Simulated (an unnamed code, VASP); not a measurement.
WSe in VASP and in the unnamed code

File INCAR:

```
SYSTEM = WSe
  ALGO = Normal
  EDIFF = 1E-6
  EDIFFG = -0.01
  ENCUT = 600
  GGA = PE
  IBRION = 2
  ISIF = 3
  ISMEAR = 0
  ISPIN = 2
  LASPH = .TRUE.
  LCHARG = .FALSE.
  LDAU = .TRUE.
  LDAUJ = 0 0
  LDAUL = 2 -1
  LDAUPRINT = 1
  LDAUTYPE = 2
  LDAUU = 6.2 0
  LMAXMIX = 4
  LORBIT = 11
  LREAL = .FALSE.
  LWAVE = .FALSE.
  MAGMOM = 3.92 -0.49
  NELM = 150
  NSW = 100
  PREC = Accurate
  SIGMA = 0.1
```

KPOINTS

```
k-points
0
G
  12 12 12
  0 0 0
```

File POSCAR:

```
WSe
1.0
    3.5486714803      0.0000000000      0.0000000000
    0.0000000000      3.5486714803      0.0000000000
    0.0000000000      0.0000000000      3.5486714803
W Se
1 1
Direct
    0.0000000000      0.0000000000      0.0000000000
    0.5000000000      0.5000000000      0.5000000000
```

Input for the unnamed code:

```yaml
crystal:
  lattice:
    - [3.5486714803, 0.0, 0.0]
    - [0.0, 3.5486714803, 0.0]
    - [0.0, 0.0, 3.5486714803]
  atoms:
    - { symbol: W, position: [0.0, 0.0, 0.0], spin: 3.92 }
    - { symbol: Se, position: [0.5, 0.5, 0.5], spin: -0.49 }
basis:
  ecutwfc: 420
kpoints:
  mp_grid: { grid: [12, 12, 12] }
hamiltonian:
  xc: pbe
  hubbard: { sites: [{ species: W, l: d, u_eff: 6.2 }] }
scf:
  occupations: { method: gaussian, width: 0.1 }
output:
  forces: true
  stress: true
  eigenvalues: true
  populations: true
  write_density: true
  write_potential: true
  elf: true
  volumetric_format: npy
magnetization:
  spin_polarized: true
relax:
  adjacent_minimum: "off"
  f_tol: 0.01
  max_steps: 80
  cell: { stress_tol: 0.05 }
```

Alike in both runs: task relaxation of cell and atoms; functional PBE; k mesh 12 × 12 × 12; occupations gaussian, width 0.1 eV; collinear spin; Hubbard terms W d U = 6.2 eV.

|  | VASP | unnamed code |
| --- | --- | --- |
| version | VASP 6.6.1 | unnamed code |
| potentials or method | VASP PAW PBE potentials, release 64 (W_sv, Se), cutoff 600 eV | scalar-relativistic, plane waves, PAW |
| valence electrons in the cell | 20 | 30 |

```csv
,VASP,unnamed code,unnamed code less VASP
"gap on the k mesh at the Fermi level, each at its own relaxed structure (eV)",none,none,-
net moment per atom (μB),0.95,2.00,+1.045
size of the moment on the site where the two differ most (μB),1.77,3.56,+1.786
relaxed volume (Å³/atom),17.57,22.34,+4.773
relaxed length of the cell vector where the two differ most in proportion (Å),3.276,3.549,+0.2731
```

The net moments are unlike, so the other rows may belong to different states. Site moments also hang on the region over which each program counts them. The programs project onto different local orbitals, so the same U acts differently, and such runs can settle in different states. A gap of «none» marks a metal or a gap that the smearing closes. VASP's potentials hold 20 valence electrons a cell and the unnamed code's 30, so a difference there can come from the potentials and not from the codes. The unnamed code's warnings: filled band counts differ across k points.

Neither program's run includes spin-orbit coupling. Noted on VASP's run: the volume moved by over 15 %.

Cost of the runs:

- unnamed code: 33 s of wall time on 1 thread of an Intel Xeon at 2.7 GHz, started by `dft run input.yaml --threads 1 --pin off --max-ram 2560MiB --backend cpu --events-out ev --progress --plain --runs-dir out`.

Each run was timed once on a host shared with other jobs, which can slow it. The unnamed code's time covers its whole relaxation, of 2 steps. The unnamed code was a development build. These times show the scale of the cost.
